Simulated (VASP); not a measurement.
# Al2O3 (P-3m1) in VASP: single point with PBEsol

Aim: the single point of Al2O3 with PBEsol.

Program: VASP 6.6.1. These are calculated values, not measurements. Logs are shortened: lines on timing, memory, paths and dates and some standing lists are left out, and cuts for length are marked.

### Step 1. The cell of the first run

Symmetry: P-3m1, No. 164, trigonal system. Conventional cell: a = 3.017 Å, b = 3.017 Å, c = 7.575 Å, α = 90.00°, β = 90.00°, γ = 120.00°. Within 2.2 Å of Al (site symmetry 3m) lie 4 O at 1.68 to 1.84 Å. O (site symmetry 3m) has 3 Al at 1.84 Å within 2.4 Å. Within 2.2 Å of O (site symmetry -3m) lie 2 Al at 1.68 Å.

### Step 2. Single point, PBEsol

Contents of INCAR:

```
SYSTEM = Al2O3
ALGO = Normal
EDIFF = 1E-6
ENCUT = 600
GGA = PS
GGA_COMPAT = .False.
ISIF = 2
ISMEAR = 0
LASPH = .True.
LCHARG = .False.
LREAL = .False.
LWAVE = .False.
NBANDS = 20
NELM = 120
PREC = Accurate
SIGMA = 0.01
```

Contents of KPOINTS:

```
k-points
0
Gamma
  9 9 3
  0 0 0
```

Contents of POSCAR:

```
Al2O3
1.0
    3.0174825400      0.0000000000      0.0000000000
   -1.5087412700      2.6132165400      0.0000000000
    0.0000000000      0.0000000000      7.5746360000
Al O
2 3
Direct
    0.0000000000      0.0000000000      0.2779510000
    0.0000000000      0.0000000000      0.7220490000
    0.3333333333      0.6666666667      0.1994540000
    0.6666666667      0.3333333333      0.8005460000
    0.0000000000      0.0000000000      0.5000000000
```

Potentials or basis: VASP PAW PBE potentials, release 64 (Al, O).

Launch:

```
$ cat potpaw_PBE.64/Al/POTCAR potpaw_PBE.64/O/POTCAR > POTCAR
$ mpirun -np 1 vasp_std > vasp.out
```

OUTCAR:

```text
SYSTEM = Al2O3
   EDIFF = 1E-6
   ENCUT = 600
   GGA = PS
   ISIF = 2
   ISMEAR = 0
   LASPH = .True.
   LREAL = .False.
   NELM = 120
   PREC = Accurate

 ion  position               nearest neighbor table
   1  0.000  0.000  0.278-   5 1.68   3 1.84   3 1.84   3 1.84   2 3.36
   2  0.000  0.000  0.722-   5 1.68   4 1.84   4 1.84   4 1.84   1 3.36
   3  0.333  0.667  0.199-   1 1.84   1 1.84   1 1.84
   4  0.667  0.333  0.801-   2 1.84   2 1.84   2 1.84
   5  0.000  0.000  0.500-   1 1.68   2 1.68

  LATTYP: Found a hexagonal cell.
 ALAT       =     3.0174825400
 C/A-ratio  =     2.5102501504

  Lattice vectors:

 A1 = (   3.0174825400,   0.0000000000,   0.0000000000)
 A2 = (  -1.5087412700,   2.6132165400,   0.0000000000)
 A3 = (   0.0000000000,   0.0000000000,   7.5746360000)

Analysis of symmetry for initial positions (statically):
=====================================================================
 Subroutine PRICEL returns:
 Original cell was already a primitive cell.

 Routine SETGRP: Setting up the symmetry group for a
 hexagonal supercell.

 Subroutine GETGRP returns: Found 12 space group operations
 (whereof 12 operations were pure point group operations)
 out of a pool of 24 trial point group operations.

The static configuration has the point symmetry D_3d.

Analysis of symmetry for dynamics (positions and initial velocities):
=====================================================================
 Subroutine PRICEL returns:
 Original cell was already a primitive cell.

 Routine SETGRP: Setting up the symmetry group for a
 hexagonal supercell.

 Subroutine GETGRP returns: Found 12 space group operations
 (whereof 12 operations were pure point group operations)
 out of a pool of 24 trial point group operations.

The dynamic configuration has the point symmetry D_3d.

 Subroutine INISYM returns: Found 12 space group operations
 (whereof 12 operations are pure point group operations),
 and found     1 'primitive' translations

----------------------------------------------------------------------------------------

                                     Primitive cell

  volume of cell :      59.7285

  direct lattice vectors                    reciprocal lattice vectors
     3.017482540  0.000000000  0.000000000     0.331402083  0.191335082  0.000000000
    -1.508741270  2.613216540  0.000000000     0.000000000  0.382670163  0.000000000
     0.000000000  0.000000000  7.574636000     0.000000000  0.000000000  0.132019545

  length of vectors
     3.017482540  3.017482544  7.574636000     0.382670164  0.382670163  0.132019545

  position of ions in fractional coordinates (direct lattice)
     0.000000000  0.000000000  0.277951000
     0.000000000  0.000000000  0.722049000
     0.333333333  0.666666667  0.199454000
     0.666666667  0.333333333  0.800546000
     0.000000000  0.000000000  0.500000000

  ion indices of the primitive-cell ions
   primitive index   ion index
                 1           1
                 2           2
                 3           3
                 4           4
                 5           5

----------------------------------------------------------------------------------------

 KPOINTS: k-points

Automatic generation of k-mesh.
 Grid dimensions read from file:
 generate k-points for:    9    9    3

 Generating k-lattice:

  Cartesian coordinates                     Fractional coordinates (reciprocal lattice)
     0.036822454  0.021259454  0.000000000     0.111111111  0.000000000  0.000000000
     0.000000000  0.042518907  0.000000000     0.000000000  0.111111111  0.000000000
     0.000000000  0.000000000  0.044006515     0.000000000  0.000000000  0.333333333

  Length of vectors
     0.042518907  0.042518907  0.044006515

  Shift w.r.t. Gamma in fractional coordinates (k-lattice)
     0.000000000  0.000000000  0.000000000

 Subroutine IBZKPT returns following result:
 ===========================================

 Found     31 irreducible k-points:

 Following reciprocal coordinates:
            Coordinates               Weight
  0.000000  0.000000  0.000000      1.000000
  0.111111  0.000000  0.000000      6.000000
  0.222222  0.000000  0.000000      6.000000
  0.333333 -0.000000  0.000000      6.000000
  0.444444  0.000000  0.000000      6.000000
  0.111111  0.111111  0.000000      6.000000
[... 16 lines left out ...]
  0.222222  0.111111  0.333333     12.000000
 -0.111111  0.333333  0.333333     12.000000
 [... further k-points ...]
   k-points           NKPTS =     31   k-points in BZ     NKDIM =     31   number of bands    NBANDS=     20
   number of dos      NEDOS =    301   number of ions     NIONS =      5
   total plane-waves  NPLWV =  36864
   dimension x,y,z NGX =    24 NGY =   24 NGZ =   64
   dimension x,y,z NGXF=    48 NGYF=   48 NGZF=  128
   ions per type =               2   3
   NGX,Y,Z   is equivalent  to a cutoff of  13.22, 13.22, 14.05 a.u.
   NGXF,Y,Z  is equivalent  to a cutoff of  26.45, 26.45, 28.09 a.u.
 SYSTEM =  Al2O3
   PREC   = accura    normal or accurate (medium, high low for compatibility)
   ISTART =      0    job   : 0-new  1-cont  2-samecut
   ICHARG =      2    charge: 1-file 2-atom 10-const
   ISPIN  =      1    spin polarized calculation?
   LNONCOLLINEAR =      F non collinear calculations
   LSORBIT =      F    spin-orbit coupling
   LASPH  =      T    aspherical Exc in radial PAW
   ENCUT  =  600.0 eV  44.10 Ry    6.64 a.u.   6.03  6.03 15.13*2*pi/ulx,y,z
   NELM   =    120;   NELMIN=  2; NELMDL= -5     # of ELM steps
   EDIFF  = 0.1E-05   stopping-criterion for ELM
   LREAL  =      F    real-space projection
   EDIFFG = 0.1E-04   stopping-criterion for IOM
   NSW    =      0    number of steps for IOM
   IBRION =     -1    ionic relax: 0-MD 1-quasi-New 2-CG
   NFREE  =      0    steps in history (QN), initial steepest desc. (CG)
   ISIF   =      2    stress and relaxation
   ISYM   =      2    0-nonsym 1-usesym 2-fastsym
   POTIM  = 0.5000    time-step for ionic-motion
   TEBEG  =    0.0;   TEEND  =   0.0 temperature during run
   PSTRESS=    0.0 pullay stress
   NELECT =      24.0000    total number of electrons
   NUPDOWN=      -1.0000    fix difference up-down
   EMIN   =  10.00;   EMAX   =-10.00  energy-range for DOS
   EFERMI =   0.00;   METHOD = LEGACY
   ISMEAR =     0;   SIGMA  =   0.01  broadening in eV -4-tet -1-fermi 0-gaus
   EFERMI_NEDOS =   21; number of points for ismear=-14 and -15
   IALGO  =     38    algorithm
   IMIX   =      4    mixing-type and parameters
     AMIX     =   0.40;   BMIX     =  1.00
     AMIX_MAG =   1.60;   BMIX_MAG =  1.00
  volume/ion in A,a.u.               =      11.95        80.61
  Fermi-wavevector in a.u.,A,eV,Ry     =   1.208049  2.282882 19.856107  1.459383
  Thomas-Fermi vector in A             =   2.343669
   LORBIT       =      0    0 simple, 1 ext, 2 COOP (PROOUT), +10 PAW based schemes
   GGA     = PS    functional components
   LHFCALC =     F    Hartree Fock is set to
   AEXX    =    0.0000 exact exchange contribution
   IVDW    =     0    specifies the selected vdW correction
   LEPSILON=     F    determine dielectric tensor
   LRPA    =     F    only Hartree local field effects (RPA)
 non-spin polarized calculation
 Gauss-broadening in eV      SIGMA  =   0.01
  energy-cutoff  :      600.00
  volume of cell :       59.73
 maximum number of plane-waves:      2022
   NGX = 13   NGY = 13   NGZ = 31

 number of electron      24.0000008 magnetization

 Free energy of the ion-electron system (eV)
  ---------------------------------------------------
  ext. energy  EPLUGINS =         0.00000000
  ---------------------------------------------------
  free energy    TOTEN  =       -37.73668682 eV

  energy without entropy =      -37.73668682  energy(sigma->0) =      -37.73668682

 E-fermi :   3.8428     XC(G=0):  -9.9409

 val. band max:        3.7428318122   @ k =   0.0000   0.0000   0.0000
 cond. band min:       5.9383244031   @ k =   0.0000   0.0000   0.0000
 fundamental gap:      2.1954925909
 Fermi energy:         3.8427930542

 k-point     1 :       0.0000    0.0000    0.0000
  band No.  band energies     occupation
      1     -15.8041      2.00000
      2     -15.6073      2.00000
      3     -13.0431      2.00000
      4      -2.1407      2.00000
      5      -0.7774      2.00000
      6       0.0109      2.00000
[... 12 lines left out ...]
     19      15.6972      0.00000
     20      16.0596      0.00000

 k-point     2 :       0.1111    0.0000    0.0000
  band No.  band energies     occupation
      1     -15.7078      2.00000
      2     -15.5224      2.00000
      3     -12.9925      2.00000
      4      -2.1058      2.00000
      5      -0.7449      2.00000
      6      -0.4522      2.00000
[... 12 lines left out ...]
     19      15.7218      0.00000
     20      15.9760      0.00000

 k-point     3 :       0.2222    0.0000    0.0000
  band No.  band energies     occupation
      1     -15.4501      2.00000
      2     -15.2986      2.00000
      3     -12.8633      2.00000
      4      -2.2895      2.00000
      5      -1.5988      2.00000
      6      -0.8950      2.00000
[... 12 lines left out ...]
     19      15.6160      0.00000
     20      16.5386      0.00000

 k-point     4 :       0.3333   -0.0000    0.0000
  band No.  band energies     occupation
      1     -15.1263      2.00000
      2     -15.0281      2.00000
      3     -12.7164      2.00000
      4      -2.9753      2.00000
      5      -2.6181      2.00000
      6      -0.7810      2.00000
[... 429 lines left out ...]
 k-point    23 :       0.2222    0.1111    0.3333
  band No.  band energies     occupation
      1     -15.2114      2.00000
      2     -15.1469      2.00000
      3     -12.7616      2.00000
      4      -2.6179      2.00000
      5      -2.1408      2.00000
      6      -1.0952      2.00000
[... 12 lines left out ...]
     19      15.9464      0.00000
     20      16.5834      0.00000

 k-point    24 :      -0.1111    0.3333    0.3333
  band No.  band energies     occupation
      1     -15.2067      2.00000
      2     -15.1519      2.00000
      3     -12.7612      2.00000
      4      -2.6454      2.00000
      5      -2.1150      2.00000
      6      -1.1300      2.00000
[... 12 lines left out ...]
     19      16.2262      0.00000
     20      16.4308      0.00000

 [... further k-points ...]

------------------------ aborting loop because EDIFF is reached ----------------------------------------

  FORCE on cell =-STRESS in cart. coord.  units (eV):
  Direction    XX          YY          ZZ          XY          YZ          ZX
  --------------------------------------------------------------------------------------
  -------------------------------------------------------------------------------------
  Total       -1.5398501     -1.5398501     -1.0492978      0.0000000     -0.0000000      0.0000000
  in kB      -41.3054249    -41.3054250    -28.1466965      0.0000000     -0.0000000      0.0000000
  external PRESSURE =     -36.9191821 kB  Pullay stress =       0.0000000 kB

 VOLUME and BASIS-vectors are now :
 -----------------------------------------------------------------------------
  energy-cutoff  :      600.00
  volume of cell :       59.73
      direct lattice vectors                 reciprocal lattice vectors
     3.017482540  0.000000000  0.000000000     0.331402083  0.191335082  0.000000000
    -1.508741270  2.613216540  0.000000000     0.000000000  0.382670163  0.000000000
     0.000000000  0.000000000  7.574636000     0.000000000  0.000000000  0.132019545

 POSITION                                       TOTAL-FORCE (eV/Angst)
 -----------------------------------------------------------------------------------
      0.00000      0.00000      2.10538        -0.000000     -0.000000      0.092963
      0.00000      0.00000      5.46926         0.000000      0.000000     -0.092963
     -0.00000      1.74214      1.51079         0.000000     -0.000000      0.189416
      1.50874      0.87107      6.06384        -0.000000      0.000000     -0.189416
      0.00000      0.00000      3.78732         0.000000      0.000000      0.000000
 -----------------------------------------------------------------------------------
    total drift:                                0.000000      0.000000      0.000000

  FREE ENERGIE OF THE ION-ELECTRON SYSTEM (eV)
  ---------------------------------------------------
  free  energy   TOTEN  =       -37.7366868226 eV

  energy  without entropy=      -37.7366868226  energy(sigma->0) =      -37.73668682
```

Wall time 28 s (1 thread of AMD EPYC 7R13 (Zen 3), shared host); peak memory 0.16 GiB.

What came out:

| Property | Result |
| --- | --- |
| Free energy | -37.7367 eV |
| Pressure | -3.7 GPa |
| Largest force | 0.189 eV/Å |
| Band gap on the k mesh | 2.20 eV |

Forces on the atoms (eV/Å):
```
Al   0.000  0.000  0.093
Al   0.000  0.000 -0.093
O    0.000  0.000  0.189
O    0.000  0.000 -0.189
O    0.000  0.000  0.000
```

Stress tensor (GPa, compression positive):
```
-4.13  0.00  0.00
 0.00 -4.13  0.00
 0.00  0.00 -2.81
```

Levels at points of the mesh, in eV from the valence-band top:
```tsv
k point	band 9	band 10	band 11	band 12	band 13	band 14	band 15	band 16
(0.00, 0.00, 0.00)	-3.72	-2.34	0.00	0.00	2.20	4.20	7.22	10.39
```

Caveat: the cell stands under tension; the PAW data sets were made with another functional, which shifts forces and pressure a little.
